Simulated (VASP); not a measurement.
# YRe3 (Pm-3m) in VASP: a series of runs, part 2 of 2

VASP 6.6.1. Earlier steps stand in the parts before.

## 3. Single point, PBE (16.45 Å³/atom)

This run uses another cell than the first one, of 16.45 Å³/atom.

File INCAR:

```
PREC = Accurate
ENCUT = 600
EDIFF = 1E-6
ISMEAR = 0
SIGMA = 0.05
LREAL = False
LASPH = True
NELM = 120
ALGO = Normal
ISIF = 2
LWAVE = False
LCHARG = False
GGA = PE
NBANDS = 24
GGA_COMPAT = False
```

File KPOINTS:

```
regular mesh
0
Gamma
  8 8 8
```

File POSCAR:

```
YRe3
1.0
    4.0375067781      0.0000000000      0.0000000000
    0.0000000000      4.0375067781      0.0000000000
    0.0000000000      0.0000000000      4.0375067781
Y Re
1 3
Direct
    0.0000000000      0.0000000000      0.0000000000
    0.0000000000      0.5000000000      0.5000000000
    0.5000000000      0.5000000000      0.0000000000
    0.5000000000      0.0000000000      0.5000000000
```

Potentials or basis: VASP PAW PBE potentials, release 64 (Y_sv, Re).

Command:

```console
cat potpaw_PBE.64/Y_sv/POTCAR potpaw_PBE.64/Re/POTCAR > POTCAR
mpirun -np 1 vasp_std > vasp.out
```

OUTCAR:

```text
PREC = Accurate
   ENCUT = 600
   EDIFF = 1E-6
   ISMEAR = 0
   LREAL = False
   LASPH = True
   NELM = 120
   ISIF = 2
   GGA = PE

 ion  position               nearest neighbor table
   1  0.000  0.000  0.000-   2 2.85   3 2.85   4 2.85   2 2.85   4 2.85   2 2.85   3 2.85   2 2.85
                             3 2.85   4 2.85   4 2.85   3 2.85
   2  0.000  0.500  0.500-   1 2.85   3 2.85   4 2.85   1 2.85   3 2.85   1 2.85   4 2.85   1 2.85
                             3 2.85   4 2.85   3 2.85   4 2.85
   3  0.500  0.500  0.000-   1 2.85   2 2.85   4 2.85   2 2.85   4 2.85   1 2.85   4 2.85   4 2.85
                             1 2.85   2 2.85   2 2.85   1 2.85
   4  0.500  0.000  0.500-   1 2.85   2 2.85   3 2.85   1 2.85   3 2.85   2 2.85   3 2.85   3 2.85
                             1 2.85   2 2.85   1 2.85   2 2.85

  LATTYP: Found a simple cubic cell.
 ALAT       =     4.0375067781

  Lattice vectors:

 A1 = (   4.0375067781,   0.0000000000,   0.0000000000)
 A2 = (   0.0000000000,   4.0375067781,   0.0000000000)
 A3 = (   0.0000000000,   0.0000000000,   4.0375067781)

Analysis of symmetry for initial positions (statically):
=====================================================================
 Subroutine PRICEL returns:
 Original cell was already a primitive cell.

 Routine SETGRP: Setting up the symmetry group for a
 simple cubic supercell.

 Subroutine GETGRP returns: Found 48 space group operations
 (whereof 48 operations were pure point group operations)
 out of a pool of 48 trial point group operations.

The static configuration has the point symmetry O_h .

Analysis of symmetry for dynamics (positions and initial velocities):
=====================================================================
 Subroutine PRICEL returns:
 Original cell was already a primitive cell.

 Routine SETGRP: Setting up the symmetry group for a
 simple cubic supercell.

 Subroutine GETGRP returns: Found 48 space group operations
 (whereof 48 operations were pure point group operations)
[... 126 lines left out ...]
     AMIX_MAG =   1.60;   BMIX_MAG =  1.00
  volume/ion in A,a.u.               =      16.45       111.04
  Fermi-wavevector in a.u.,A,eV,Ry     =   1.287295  2.432636 22.546616  1.657130
  Thomas-Fermi vector in A             =   2.419318
   LORBIT       =      0    0 simple, 1 ext, 2 COOP (PROOUT), +10 PAW based schemes
   GGA     = PE    functional components
   LHFCALC =     F    Hartree Fock is set to
   AEXX    =    0.0000 exact exchange contribution
   IVDW    =     0    specifies the selected vdW correction
   LEPSILON=     F    determine dielectric tensor
   LRPA    =     F    only Hartree local field effects (RPA)
 non-spin polarized calculation
 Gauss-broadening in eV      SIGMA  =   0.05
  energy-cutoff  :      600.00
  volume of cell :       65.82
 maximum number of plane-waves:      2272
   NGX = 17   NGY = 17   NGZ = 17

 number of electron      31.9999998 magnetization

 Free energy of the ion-electron system (eV)
  ---------------------------------------------------
  ext. energy  EPLUGINS =         0.00000000
  ---------------------------------------------------
  free energy    TOTEN  =       -40.70329405 eV

  energy without entropy =      -40.69945076  energy(sigma->0) =      -40.70137241

 E-fermi :   6.6266     XC(G=0): -12.9344

 val. band max:        6.6110932847   @ k =   0.2500   0.1250   0.0000
 cond. band min:       6.6347768530   @ k =   0.5000   0.5000   0.0000
 fundamental gap:      0.0236835683
 Fermi energy:         6.6266291383

 k-point     1 :       0.0000    0.0000    0.0000
  band No.  band energies     occupation
      1     -33.7245      2.00000
      2     -13.9731      2.00000
      3     -13.9731      2.00000
      4     -13.9731      2.00000
      5      -1.6425      2.00000
      6       1.3514      2.00000
[... 637 lines left out ...]
     23      11.4081      0.00000
     24      11.7323      0.00000

 [... further k-points ...]

------------------------ aborting loop because EDIFF is reached ----------------------------------------

  FORCE on cell =-STRESS in cart. coord.  units (eV):
  Direction    XX          YY          ZZ          XY          YZ          ZX
  --------------------------------------------------------------------------------------
  -------------------------------------------------------------------------------------
  Total        5.3664098      5.3664098      5.3664098      0.0000000      0.0000000      0.0000000
  in kB      130.6335172    130.6335172    130.6335172      0.0000000      0.0000000      0.0000000
  external PRESSURE =     130.6335172 kB  Pullay stress =       0.0000000 kB

 VOLUME and BASIS-vectors are now :
 -----------------------------------------------------------------------------
  energy-cutoff  :      600.00
  volume of cell :       65.82
      direct lattice vectors                 reciprocal lattice vectors
     4.037506778  0.000000000  0.000000000     0.247677603  0.000000000  0.000000000
     0.000000000  4.037506778  0.000000000     0.000000000  0.247677603  0.000000000
     0.000000000  0.000000000  4.037506778     0.000000000  0.000000000  0.247677603

 POSITION                                       TOTAL-FORCE (eV/Angst)
 -----------------------------------------------------------------------------------
      0.00000      0.00000      0.00000         0.000000      0.000000      0.000000
      0.00000      2.01875      2.01875         0.000000      0.000000      0.000000
      2.01875      2.01875      0.00000         0.000000      0.000000      0.000000
      2.01875      0.00000      2.01875         0.000000      0.000000      0.000000
 -----------------------------------------------------------------------------------
    total drift:                                0.000000     -0.000000     -0.000000

  FREE ENERGIE OF THE ION-ELECTRON SYSTEM (eV)
  ---------------------------------------------------
  free  energy   TOTEN  =       -40.7032940494 eV

  energy  without entropy=      -40.6994507649  energy(sigma->0) =      -40.70137241
```

OSZICAR:

```text
N       E                     dE             d eps       ncg     rms          rms(c)
DAV:   1     0.148862340700E+03    0.14886E+03   -0.16446E+04  3360   0.174E+03
DAV:   2    -0.287746391303E+02   -0.17764E+03   -0.16322E+03  3080   0.546E+02
DAV:   3    -0.420900187358E+02   -0.13315E+02   -0.12017E+02  3344   0.110E+02
DAV:   4    -0.430121008980E+02   -0.92208E+00   -0.89018E+00  3128   0.182E+01
DAV:   5    -0.430758179520E+02   -0.63717E-01   -0.62988E-01  3208   0.763E+00    0.795E+01
DAV:   6    -0.410625299028E+02    0.20133E+01   -0.53678E+00  3264   0.405E+01    0.324E+01
DAV:   7    -0.407180744458E+02    0.34446E+00   -0.66633E-01  2944   0.957E+00    0.118E+01
DAV:   8    -0.407064028432E+02    0.11672E-01   -0.19909E-01  3344   0.519E+00    0.269E+00
DAV:   9    -0.407035151725E+02    0.28877E-02   -0.30438E-02  3016   0.153E+00    0.484E-01
DAV:  10    -0.407033124619E+02    0.20271E-03   -0.16285E-03  3200   0.633E-01    0.134E-01
DAV:  11    -0.407032960745E+02    0.16387E-04   -0.32464E-04  2928   0.166E-01    0.107E-01
DAV:  12    -0.407032949501E+02    0.11244E-05   -0.28228E-05  2784   0.842E-02    0.225E-02
DAV:  13    -0.407032940494E+02    0.90078E-06   -0.59539E-06  2456   0.247E-02
   1 F= -.40703294E+02 E0= -.40701372E+02  d E =-.384328E-02
```

stdout:

```text
POSCAR found type information on POSCAR Y Re
 POSCAR found :  2 types and       4 ions
 scaLAPACK will be used
 LDA part: xc-table for (Slater+PW92), standard interpolation
 POSCAR, INCAR and KPOINTS ok, starting setup
 FFT: planning ... GRIDC
 FFT: planning ... GRID_SOFT
 FFT: planning ... GRID
 WAVECAR not read
 entering main loop
```

Wall time 38 s (1 thread of Intel Xeon 8481C, shared host); peak memory 0.23 GiB.

What came out:

```yaml
Free_energy: -40.7033 eV
Pressure: 13.1 GPa
Band_gap_on_the_k_mesh: zero (bands 16 and 17 overlap by 2.23 eV)
```

Caveat: the cell stands under pressure; spin-orbit coupling is left out, which moves the levels of the heavy elements.

## 4. Single point, PBE

This run uses another cell than the first one, of 18.40 Å³/atom.

File INCAR:

```
PREC = Accurate
ENCUT = 600
EDIFF = 1E-6
ISMEAR = 0
SIGMA = 0.05
LREAL = F
LASPH = T
NELM = 120
ALGO = Normal
ISIF = 2
LWAVE = F
LCHARG = F
GGA = PE
NBANDS = 24
GGA_COMPAT = F
```

File KPOINTS:

```
Automatic mesh
0
Gamma
  8 8 8
```

File POSCAR:

```
YRe3
1.0
    4.1907202526      0.0000000000      0.0000000000
    0.0000000000      4.1907202526      0.0000000000
    0.0000000000      0.0000000000      4.1907202526
Y Re
1 3
Direct
    0.0000000000      0.0000000000      0.0000000000
    0.0000000000      0.5000000000      0.5000000000
    0.5000000000      0.5000000000      0.0000000000
    0.5000000000      0.0000000000      0.5000000000
```

Command:

```console
cat potpaw_PBE.64/Y_sv/POTCAR potpaw_PBE.64/Re/POTCAR > POTCAR
mpirun -np 1 vasp_std > vasp.out
```

Wall time 63 s (1 thread of Intel Xeon (Emerald Rapids), shared host); peak memory 0.26 GiB.

Results (log left out):

```yaml
Free_energy: -40.7069 eV
Pressure: -10.6 GPa
Band_gap_on_the_k_mesh: zero (bands 16 and 17 overlap by 1.86 eV)
```

Levels at points of the mesh, in eV from the Fermi level:
| k point | band 13 | band 14 | band 15 | band 16 | band 17 | band 18 | band 19 | band 20 |
| --- | --- | --- | --- | --- | --- | --- | --- | --- |
| (0.00, 0.00, 0.00) | -0.50 | -0.50 | 1.61 | 1.61 | 2.91 | 3.17 | 3.17 | 3.17 |
| (0.50, 0.00, 0.00) | -1.64 | -1.64 | -0.61 | -0.24 | 0.25 | 0.58 | 0.58 | 1.93 |
| (0.50, 0.50, 0.00) | -1.59 | -1.52 | -1.39 | -0.28 | -0.07 | 0.02 | 0.02 | 0.89 |
| (0.50, 0.50, 0.50) | -0.65 | -0.65 | 0.07 | 0.07 | 0.10 | 1.55 | 1.55 | 1.55 |

Caveat: the cell stands under tension; spin-orbit coupling is left out, which moves the levels of the heavy elements.

## 5. Single point, PBE (16.72 Å³/atom)

This run uses another cell than the first one, of 16.72 Å³/atom.

File INCAR:

```
PREC = Accurate
ENCUT = 600
EDIFF = 1E-6
ISMEAR = 0
SIGMA = 0.05
LREAL = False
LASPH = True
NELM = 120
ALGO = Normal
ISIF = 2
LWAVE = False
LCHARG = False
GGA = PE
NBANDS = 24
GGA_COMPAT = False
```

KPOINTS is that of step 4.

File POSCAR:

```
YRe3
1.0
    4.0587572052      0.0000000000      0.0000000000
    0.0000000000      4.0587572052      0.0000000000
    0.0000000000      0.0000000000      4.0587572052
Y Re
1 3
Direct
    0.0000000000      0.0000000000      0.0000000000
    0.0000000000      0.5000000000      0.5000000000
    0.5000000000      0.5000000000      0.0000000000
    0.5000000000      0.0000000000      0.5000000000
```

Command:

```console
cat potpaw_PBE.64/Y_sv/POTCAR potpaw_PBE.64/Re/POTCAR > POTCAR
mpirun -np 1 vasp_std > vasp.out
```

Run time: 53 s. Hardware: 1 thread of AMD EPYC 7R13 (Zen 3), shared host; peak memory 0.2 GiB.

Results (log left out):

| Property | Result |
| --- | --- |
| Free energy | -40.7752 eV |
| Pressure | 9.0 GPa |
| Band gap on the k mesh | zero (bands 16 and 17 overlap by 2.17 eV) |

Levels at points of the mesh, in eV from the Fermi level:
```tsv
k point	band 14	band 15	band 16	band 17	band 18	band 19
(0.00, 0.00, 0.00)	-0.61	1.86	1.86	3.37	3.63	3.63
(0.50, 0.00, 0.00)	-1.86	-0.63	-0.31	0.28	0.68	0.68
(0.50, 0.50, 0.00)	-1.66	-1.59	-0.42	-0.12	0.01	0.01
(0.50, 0.50, 0.50)	-0.78	0.02	0.02	0.14	1.94	1.94
```

Caveat: the cell stands under pressure; spin-orbit coupling is left out, which moves the levels of the heavy elements.

## 6. Summary

```tsv
cell	gap on the mesh (eV)	pressure (GPa)
a = 4.208 Å, 4 atoms	none	-12.6
a = 4.038 Å, 4 atoms	none	13.1
a = 4.191 Å, 4 atoms	none	-10.6
a = 4.059 Å, 4 atoms	none	9.0
```

Alike in all rows: task single point; level PBE; potentials or basis VASP PAW PBE potentials, release 64 (Y_sv, Re); no spin polarisation; k mesh 8 × 8 × 8; cutoff (eV) 600; smearing gaussian 0.05 eV.

Caveats: spin-orbit coupling is left out, which moves the levels of the heavy elements; the cell stands under tension (at least some runs); the cell stands under pressure (at least some runs).

Total energies depend on the potentials used, so only differences within one code and one set of settings carry meaning.

The gap in the log of VASP goes by the Fermi energy; the results here count the filled bands.